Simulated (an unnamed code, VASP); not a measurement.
One calculation of SbC2, two programs

File INCAR:

```
PREC = Accurate ; ENCUT = 600
EDIFF = 1E-6 ; ISMEAR = 0
SIGMA = 0.1 ; LREAL = False
LASPH = True ; NELM = 100
ALGO = Normal ; ISIF = 3
LWAVE = False ; LCHARG = False
GGA = PE ; IBRION = 2
NSW = 100 ; EDIFFG = -0.01
```

The input KPOINTS:

```
Automatic mesh
0
Gamma
  8 8 12
```

POSCAR

```
SbC2
1.0
    5.3423960636      0.0000000000      0.0000000000
    0.0000000000      5.3423960636      0.0000000000
    0.0000000000      0.0000000000      3.2132326561
Sb C
2 4
Direct
    0.0000000000      0.0000000000      0.0000000000
    0.5000000000      0.5000000000      0.0000000000
    0.0854674112      0.4145325888      0.0000000000
    0.4145325888      0.9145325888      0.0000000000
    0.9145325888      0.5854674112      0.0000000000
    0.5854674112      0.0854674112      0.0000000000
```

Input for the unnamed code:

```yaml
crystal:
  lattice:
    - [5.3423960636, 0.0, 0.0]
    - [0.0, 5.3423960636, 0.0]
    - [0.0, 0.0, 3.2132326561]
  atoms:
    - { symbol: Sb, position: [0.0, 0.0, 0.0] }
    - { symbol: Sb, position: [0.5, 0.5, 0.0] }
    - { symbol: C, position: [0.0854674112, 0.4145325888, 0.0] }
    - { symbol: C, position: [0.4145325888, 0.9145325888, 0.0] }
    - { symbol: C, position: [0.9145325888, 0.5854674112, 0.0] }
    - { symbol: C, position: [0.5854674112, 0.0854674112, 0.0] }
basis:
  ecutwfc: 420
kpoints:
  mp_grid: { grid: [8, 8, 12] }
hamiltonian:
  xc: pbe
scf:
  occupations: { method: gaussian, width: 0.1 }
output:
  forces: true
  stress: true
  eigenvalues: true
  write_density: true
  write_potential: true
  elf: true
  volumetric_format: npy
relax:
  adjacent_minimum: "off"
  f_tol: 0.01
  max_steps: 80
  cell: { stress_tol: 0.05 }
```

Alike in both runs: task relaxation of cell and atoms; functional PBE; k mesh 8 × 8 × 12; occupations gaussian, width 0.1 eV; no spin polarisation.

|  | VASP | unnamed code |
| --- | --- | --- |
| version | VASP 6.6.1 | unnamed code |
| potentials or method | VASP PAW PBE potentials, release 64 (Sb, C) | scalar-relativistic, plane waves, PAW |
| plane-wave cutoff (eV) | 600 | 420 |
| valence electrons in the cell | 26 | 46 |

VASP gave:

| Quantity | Value |
| --- | --- |
| gap on the k mesh at the Fermi level, each at its own relaxed structure (eV) | none |
| relaxed volume (Å³/atom) | 15.38 |
| relaxed length of the cell vector where the two differ most in proportion (Å) | 3.223 |

Task: Estimate the unnamed code's values.

Result: gap on the k mesh at the Fermi level, each at its own relaxed structure (eV): none; relaxed volume (Å³/atom): 15.37; relaxed length of the cell vector where the two differ most in proportion (Å): 3.228.

A gap of «none» marks a metal or a gap that the smearing closes. VASP's potentials hold 26 valence electrons a cell and the unnamed code's 46, so a difference there can come from the potentials and not from the codes.

Spin-orbit coupling is off throughout.

Run times:

|  | unnamed code | VASP |
| --- | --- | --- |
| wall time | 38 s | not given |
| run on | 1 thread | 1 core |
| processor | Intel Xeon 6975P-C (Granite Rapids) | Intel Xeon 8259CL |
| launch command | `dft run input.yaml --threads 1 --pin off --max-ram 2560MiB --backend cpu --events-out ev --progress --plain --runs-dir out` | `mpirun -np 1 vasp_std > vasp.out` |

Each time is that of a single run on a host shared with other jobs, which can slow it. The unnamed code's time covers its whole relaxation, of 4 steps. The unnamed code was a development build. These times show the scale of the cost.
